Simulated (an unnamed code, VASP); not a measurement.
**Two plane-wave programs on Zn**

The input INCAR:

```
SYSTEM = Zn
ALGO = Normal
EDIFF = 1E-6
ENCUT = 520
GGA = CA
ISIF = 2
ISMEAR = -1
LASPH = .TRUE.
LCHARG = .FALSE.
LREAL = .FALSE.
LWAVE = .FALSE.
NBANDS = 19
NELM = 100
PREC = Accurate
SIGMA = 0.1
```

Contents of KPOINTS:

```
k-points
0
G
  11 11 11
  0 0 0
```

File POSCAR:

```
Zn
1.0
    0.0000000000      2.8814239818      2.8814239818
    2.8814239818      0.0000000000      2.8814239818
    2.8814239818      2.8814239818      0.0000000000
Zn
2
Direct
    0.1250000000      0.1250000000      0.1250000000
    0.8750000000      0.8750000000      0.8750000000
```

Input for the unnamed code:

```yaml
crystal:
  lattice:
    - [0.0, 2.8814239818, 2.8814239818]
    - [2.8814239818, 0.0, 2.8814239818]
    - [2.8814239818, 2.8814239818, 0.0]
  atoms:
    - { symbol: Zn, position: [0.125, 0.125, 0.125] }
    - { symbol: Zn, position: [0.875, 0.875, 0.875] }
hamiltonian:
  xc: lda
  pseudopotentials:
    kind: paw
    paw:
      Zn: "pseudopotentials/Zn.paw"
basis:
  ecutwfc: 420
  fft_grid_basis: typed
kpoints:
  mp_grid: { grid: [11, 11, 11], shift: [0, 0, 0] }
magnetization:
  spin_polarized: false
scf:
  occupations: { method: fermi_dirac, width: 0.1 }
  lower_state_search: "off"
output:
  stress: true
  write_density: true
  write_potential: true
  elf: true
  volumetric_format: npy
```

Alike in both runs: task single point; functional LDA; k mesh 11 × 11 × 11; occupations fermi-dirac, width 0.1 eV; no spin polarisation.

|  | VASP | unnamed code |
| --- | --- | --- |
| version | VASP 6.6.1 | unnamed code |
| potentials or method | VASP PAW LDA potentials, release 64 (Zn), cutoff 520 eV | plane waves (420 eV) with PAW, scalar-relativistic |
| valence electrons in the cell | 24 | 24 |

```csv
,VASP,unnamed code,unnamed code less VASP
pressure (GPa),-3.3,-3.5,-0.24
```

LDA's correlation is that of Perdew and Zunger in VASP and of Perdew and Wang (1992) in the unnamed code.

Cost of the runs:

- unnamed code: 0.8 s of wall time on 2 threads of an AMD EPYC 9R45 (Zen 5), started by `dft run input.yaml --threads 2 --pin off --max-ram 5120MiB --backend cpu --events-out ev --progress --plain --runs-dir out`.

Each run was timed once on a host shared with other jobs, which can slow it. A run may also have computed things that aren't shown. The unnamed code was a development build. These times show the scale of the cost.
